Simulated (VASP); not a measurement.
# In16CO24 (a cell with a defect) in VASP: single point with PBE

Aim: the single point of In16CO24 (a cell with a defect) with PBE.

All numbers are computed with VASP 6.6.1; they aren't measurements. Logs are shortened: lines on timing, memory, paths and dates and some standing lists are left out, and cuts for length are marked.

## 1. The cell of the first run

The cell holds a defect, 41 atoms: a = 8.910 Å, b = 8.910 Å, c = 8.910 Å, α = 109.47°, β = 109.47°, γ = 109.47°.

## 2. Single point, PBE

Contents of INCAR:

```
SYSTEM = In16CO24
PREC = Accurate
ENCUT = 520
EDIFF = 1E-6
ISMEAR = -1
SIGMA = 0.01
LREAL = Auto
LASPH = .TRUE.
NELM = 120
ALGO = Normal
ISIF = 2
LWAVE = .FALSE.
LCHARG = .FALSE.
GGA = PE
NBANDS = 204
GGA_COMPAT = .FALSE.
```

Contents of KPOINTS:

```
regular mesh
0
G
  1 1 1
  0 0 0
```

Contents of POSCAR:

```
In16CO24
1.0
   -5.1442825100      5.1442825100      5.1442825100
    5.1442825100     -5.1442825100      5.1442825100
    5.1442825100      5.1442825100     -5.1442825100
In O C
16 24 1
Direct
    0.2844623127      0.5285981076      0.7546003728
    0.7228365652      0.4668025124      0.2545005056
    0.0080100578      0.4967397290      0.0010529165
    0.0063908815      0.0054044466      0.5082968315
    0.7545084261      0.2887370585      0.5447713057
    0.2404614244      0.7011441329      0.4425373209
    0.7960553278      0.0402882228      0.7545249493
    0.2207462358      0.9647891597      0.2546477565
    0.5325697013      0.7423972133      0.2752422709
    0.7692710290      0.7965323623      0.0668874618
    0.5155839507      0.0097740550      0.0436206603
    0.4769572813      0.4708297018      0.4657084823
    0.2545630994      0.2082831761      0.9644759965
    0.4650563991      0.2062390621      0.7179377285
    0.9778280042      0.2559495901      0.2340879409
   -0.0015929335      0.7457363573      0.7913834421
    0.4941355758      0.7204673330      0.4836963163
    0.7596991402      0.5412265937      0.5366080682
    0.5151804931      0.2214821013      0.9724569928
    0.7797119408      0.7308453594      0.2781275129
    0.2263596522      0.4562427307      0.4811760426
    0.2642908894     -0.0130351511      0.0345137538
    0.4576671276      0.4496454064      0.2108478681
    0.9420855077      0.7139726469      0.9972920402
    0.7492083673      0.2453172036      0.2982850372
    0.9635904502      0.5002986315      0.2314445207
    0.2277265095      0.9435996158      0.5125635100
    0.0499490453      0.2679947101      0.0134179062
    0.0465959052      0.5129844628      0.7653272332
    0.7473111153      1.0090739554      1.0256689810
    0.2696466412      0.7379493627      0.2140486060
    1.0018964724      0.9585316301      0.7306159786
    0.7385795770      0.2704219679      0.7787622457
    0.4310642924      0.8294819524      0.7459557271
    0.2581013965      0.2799232929      0.7439575864
    0.4859063427      0.7435381888      0.0280663046
    0.0344359004      0.0541308724      0.2952955047
    0.7651510181      0.0352171561      0.4957562099
    0.5958340146      0.6844045779      0.7636211643
    0.4630027599      0.2284231081      0.4745629726
    0.5864563220      0.8303869377      0.7549202425
```

Potentials or basis: VASP PAW PBE potentials, release 64 (In_d, O, C).

Started as:

```
cat potpaw_PBE.64/In_d/POTCAR potpaw_PBE.64/O/POTCAR potpaw_PBE.64/C/POTCAR > POTCAR
mpirun -np 1 vasp_gam > vasp.out
```

OUTCAR:

```text
SYSTEM = In16CO24
   PREC = Accurate
   ENCUT = 520
   EDIFF = 1E-6
   ISMEAR = -1
   LREAL = Auto
   LASPH = .TRUE.
   NELM = 120
   ISIF = 2
   GGA = PE

 ion  position               nearest neighbor table
   1  0.284  0.529  0.755-  29 2.11  35 2.11  36 2.12  21 2.12  34 2.60  39 2.62  11 3.53  12 3.53
                             6 3.57  10 3.58  14 3.71  16 3.71  15 3.81   9 3.81   3 3.81   4 3.81
   2  0.723  0.467  0.255-  20 2.15  26 2.15  25 2.21  23 2.21  19 2.25  18 2.25  11 3.33  12 3.33
                            15 3.41   9 3.41  13 3.44   5 3.44  10 3.81   6 3.81  14 3.90  16 3.91
   3  0.008  0.497  0.001-  31 2.16  33 2.17  26 2.21  24 2.21  28 2.22  29 2.28   6 3.22   7 3.33
                             5 3.34  16 3.35   8 3.42  15 3.46   1 3.81   9 3.82  13 3.90   2 3.92
   4  0.006  0.005  0.508-  37 2.16  32 2.17  20 2.21  27 2.21  38 2.22  35 2.28  10 3.22   7 3.33
                            13 3.34  14 3.35   8 3.42   9 3.46   1 3.81  15 3.82   5 3.90   2 3.92
   5  0.755  0.289  0.545-  25 2.08  33 2.19  38 2.19  18 2.26  29 2.27  40 2.28  16 3.33   3 3.34
                             7 3.37  12 3.39  14 3.42   2 3.44  11 3.66   1 3.88  15 3.90   4 3.90
   6  0.240  0.701  0.443-  27 2.09  17 2.10  26 2.13  31 2.25  34 2.25  21 2.29  41 2.89   3 3.22
                            15 3.27   8 3.32   9 3.38  12 3.40   1 3.57  14 3.69   2 3.81   4 3.95
   7  0.796  0.040  0.755-  41 2.16  38 2.21  28 2.21  32 2.23  33 2.23  17 2.68  30 2.68   3 3.33
                             4 3.33   5 3.37  13 3.38   9 3.52  15 3.52  14 3.68  16 3.69
   8  0.221  0.965  0.255-  37 2.15  31 2.15  40 2.18  22 2.18  24 2.35  27 2.35  10 3.32   6 3.32
                            16 3.37  14 3.37   4 3.42   3 3.42  11 3.70  12 3.70  15 3.90   9 3.91
   9  0.533  0.742  0.275-  17 2.06  36 2.10  31 2.20  20 2.23  23 2.27  38 2.29  10 3.26   6 3.38
                            12 3.39   2 3.41   4 3.46   7 3.52  11 3.64   1 3.81   3 3.82  13 3.90
  10  0.769  0.797  0.067-  24 2.09  30 2.10  20 2.13  37 2.25  39 2.25  36 2.29  41 2.89   4 3.22
                             9 3.26   8 3.32  15 3.38  11 3.40   1 3.58  16 3.69   2 3.81   3 3.95
  11  0.516  0.010  0.044-  30 2.13  22 2.15  25 2.16  19 2.18  36 2.25  34 2.28  41 2.93   2 3.33
                            15 3.39  13 3.39  10 3.40   1 3.53   9 3.64   5 3.66   8 3.70  16 3.76
  12  0.477  0.471  0.466-  17 2.13  40 2.15  23 2.16  18 2.18  21 2.25  39 2.28  41 2.93   2 3.33
                             9 3.39   5 3.39   6 3.40   1 3.53  15 3.64  13 3.66   8 3.70  14 3.76
  13  0.255  0.208  0.964-  23 2.08  32 2.19  28 2.20  19 2.26  35 2.27  22 2.28  14 3.33   4 3.34
                             7 3.38  11 3.39  16 3.42   2 3.44  12 3.66   1 3.89   3 3.90   9 3.90
  14  0.465  0.206  0.718-  19 2.11  33 2.13  27 2.14  35 2.21  40 2.24  13 3.33   4 3.35   8 3.37
                             5 3.42   7 3.68   6 3.69   1 3.71  12 3.76  11 3.84   2 3.90   3 3.95
  15  0.978  0.256  0.234-  30 2.06  21 2.11  37 2.20  26 2.23  25 2.27  28 2.29   6 3.27  10 3.38
                            11 3.39   2 3.41   3 3.46   7 3.52  12 3.64   1 3.81   4 3.82   5 3.90
  16  0.998  0.746  0.791-  18 2.11  32 2.13  24 2.14  29 2.21  22 2.24   5 3.33   3 3.35   8 3.37
                            13 3.42   7 3.69  10 3.69   1 3.71  11 3.76  12 3.83   2 3.91   4 3.95
  17  0.494  0.720  0.484-  41 2.01   9 2.06   6 2.10  12 2.13   7 2.68
  18  0.760  0.541  0.537-  16 2.11  12 2.18   2 2.25   5 2.26
  19  0.515  0.221  0.972-  14 2.11  11 2.18   2 2.25  13 2.26
  20  0.780  0.731  0.278-  10 2.13   2 2.15   4 2.21   9 2.23
  21  0.226  0.456  0.481-  15 2.11   1 2.12  12 2.25   6 2.29
  22  0.264  0.987  0.035-  11 2.15   8 2.18  16 2.24  13 2.28
[... 235 lines left out ...]
   GGA     = PE    functional components
   LHFCALC =     F    Hartree Fock is set to
   AEXX    =    0.0000 exact exchange contribution
   IVDW    =     0    specifies the selected vdW correction
   LEPSILON=     F    determine dielectric tensor
   LRPA    =     F    only Hartree local field effects (RPA)
 non-spin polarized calculation
  energy-cutoff  :      520.00
  volume of cell :      544.55
 maximum number of plane-waves:      7314
 NGX is ok and might be reduce to    70
   NGX = 33   NGY = 33   NGZ = 33

 number of electron     355.9999998 magnetization

 Free energy of the ion-electron system (eV)
  ---------------------------------------------------
  ext. energy  EPLUGINS =         0.00000000
  ---------------------------------------------------
  free energy    TOTEN  =      -226.99692952 eV

  energy without entropy =     -226.99692952  energy(sigma->0) =     -226.99692952

 E-fermi :   7.3394     XC(G=0): -10.8488

 val. band max:        7.0626525786   @ k =   0.0000   0.0000   0.0000
 cond. band min:       9.2210292535   @ k =   0.0000   0.0000   0.0000
 fundamental gap:      2.1583766749
 Fermi energy:         7.3394426954

 k-point     1 :       0.0000    0.0000    0.0000
  band No.  band energies     occupation
      1     -15.5706      2.00000
      2     -13.1958      2.00000
      3     -12.4518      2.00000
      4     -12.0688      2.00000
      5     -12.0184      2.00000
      6     -11.9605      2.00000
[... 182 lines left out ...]
    189      10.6707      0.00000
    190      10.8195      0.00000
 [bands above 190 left out]

------------------------ aborting loop because EDIFF is reached ----------------------------------------

  FORCE on cell =-STRESS in cart. coord.  units (eV):
  Direction    XX          YY          ZZ          XY          YZ          ZX
  --------------------------------------------------------------------------------------
  -------------------------------------------------------------------------------------
  Total       33.0484949     33.0271411     21.1817221      7.7922529     -0.0485702      0.0185348
  in kB       97.2361700     97.1733424     62.3214320     22.9265760     -0.1429047      0.0545335
  external PRESSURE =      85.5769815 kB  Pullay stress =       0.0000000 kB

 VOLUME and BASIS-vectors are now :
 -----------------------------------------------------------------------------
  energy-cutoff  :      520.00
  volume of cell :      544.55
      direct lattice vectors                 reciprocal lattice vectors
    -5.144282510  5.144282510  5.144282510     0.000000000  0.097195284  0.097195284
     5.144282510 -5.144282510  5.144282510     0.097195284  0.000000000  0.097195284
     5.144282510  5.144282510 -5.144282510     0.097195284  0.097195284  0.000000000

 POSITION                                       TOTAL-FORCE (eV/Angst)
 -----------------------------------------------------------------------------------
      5.13778      2.62597      0.30073        -0.003533     -0.000336      0.025252
     -0.00789      2.62633      4.81062         0.003055      0.000299      0.010449
      2.51958     -2.50875      2.59116         0.004400     -0.002590      0.013305
      2.60975      2.61990     -2.55414         0.007610      0.007030      0.008666
      0.40640      5.19852      2.56429         0.003605     -0.004288      0.008935
      4.64642     -0.09335      2.56735         0.022524      0.005710     -0.013358
[... 33 lines left out ...]
      1.23454      3.64803      1.11560        -0.000756      0.001658      0.004447
      5.13837      2.62867      3.40512         0.014690      0.006173      0.293771
 -----------------------------------------------------------------------------------
    total drift:                               -0.009936     -0.034559      0.010316

  FREE ENERGIE OF THE ION-ELECTRON SYSTEM (eV)
  ---------------------------------------------------
  free  energy   TOTEN  =      -226.9969295240 eV

  energy  without entropy=     -226.9969295240  energy(sigma->0) =     -226.99692952
```

OSZICAR:

```text
N       E                     dE             d eps       ncg     rms          rms(c)
DAV:   1     0.865990478334E+04    0.86599E+04   -0.15660E+05   432   0.284E+03
DAV:   2     0.248173016179E+04   -0.61782E+04   -0.59486E+04   408   0.911E+02
DAV:   3     0.215719478024E+03   -0.22660E+04   -0.21257E+04   440   0.394E+02
DAV:   4    -0.242574229718E+03   -0.45829E+03   -0.44707E+03   548   0.183E+02
DAV:   5    -0.268317172238E+03   -0.25743E+02   -0.25485E+02   544   0.459E+01    0.457E+01
DAV:   6    -0.226379450496E+03    0.41938E+02   -0.19150E+02   616   0.656E+01    0.367E+01
DAV:   7    -0.227357813135E+03   -0.97836E+00   -0.20946E+01   512   0.127E+01    0.920E+00
DAV:   8    -0.227093832181E+03    0.26398E+00   -0.17147E+00   632   0.457E+00    0.581E+00
DAV:   9    -0.226999329649E+03    0.94503E-01   -0.41636E-01   656   0.382E+00    0.129E+00
DAV:  10    -0.226992524512E+03    0.68051E-02   -0.13480E-01   544   0.192E+00    0.447E-01
DAV:  11    -0.226995054824E+03   -0.25303E-02   -0.27754E-02   640   0.734E-01    0.342E-01
DAV:  12    -0.226995987390E+03   -0.93257E-03   -0.31836E-03   536   0.244E-01    0.236E-01
DAV:  13    -0.226996918412E+03   -0.93102E-03   -0.14481E-03   520   0.271E-01    0.422E-02
DAV:  14    -0.226996921947E+03   -0.35355E-05   -0.24900E-04   624   0.109E-01    0.361E-02
DAV:  15    -0.226996930155E+03   -0.82075E-05   -0.84504E-05   576   0.297E-02    0.246E-02
DAV:  16    -0.226996927027E+03    0.31284E-05   -0.20295E-05   480   0.240E-02    0.164E-02
DAV:  17    -0.226996928751E+03   -0.17248E-05   -0.10171E-05   424   0.169E-02    0.481E-03
DAV:  18    -0.226996929524E+03   -0.77265E-06   -0.26085E-06   304   0.127E-02
   1 F= -.22699693E+03 E0= -.22699693E+03  d E =-.546756E-12
```

It took 5.2 min on 1 thread of Intel Xeon Platinum 8488C (Sapphire Rapids), shared host; peak memory 0.67 GiB.

Results:

```yaml
Free_energy: -226.9969 eV
Pressure: 8.6 GPa
Largest_force: 0.294 eV/Å
Band_gap_on_the_k_mesh: 2.16 eV
```

Forces on the atoms (eV/Å):
```
In  -0.004  0.000  0.025
In   0.003  0.000  0.010
In   0.004 -0.003  0.013
In   0.008  0.007  0.009
In   0.004 -0.004  0.009
In   0.023  0.006 -0.013
In   0.006 -0.002 -0.056
In  -0.005  0.002 -0.013
In   0.000 -0.018  0.001
In  -0.016  0.015 -0.016
In  -0.013 -0.017 -0.033
In   0.004  0.010 -0.022
In  -0.006 -0.008  0.000
In   0.005 -0.001  0.010
In   0.006  0.000 -0.002
In  -0.009  0.002  0.011
O    0.038  0.044  0.013
O   -0.007 -0.005  0.006
O    0.009  0.001  0.007
O   -0.010  0.008 -0.008
O   -0.006  0.010  0.006
O    0.002 -0.002  0.002
O    0.011 -0.013  0.007
O   -0.001  0.013 -0.015
O   -0.013  0.020  0.012
O    0.005 -0.016 -0.008
O    0.004 -0.012 -0.011
O    0.008  0.014  0.004
O    0.002  0.005 -0.013
O   -0.052 -0.049  0.004
O   -0.017  0.007  0.022
O   -0.009 -0.006 -0.002
O   -0.002  0.009 -0.002
O    0.122 -0.139 -0.132
O   -0.001 -0.005 -0.009
O    0.010 -0.006  0.005
O    0.016 -0.004  0.021
O   -0.006 -0.009  0.004
O   -0.126  0.135 -0.146
O   -0.001  0.002  0.004
C    0.015  0.006  0.294
```

Caveat: the k points lie up to 0.86 Å⁻¹ apart; spin-orbit coupling is left out, which moves the levels of the heavy elements.
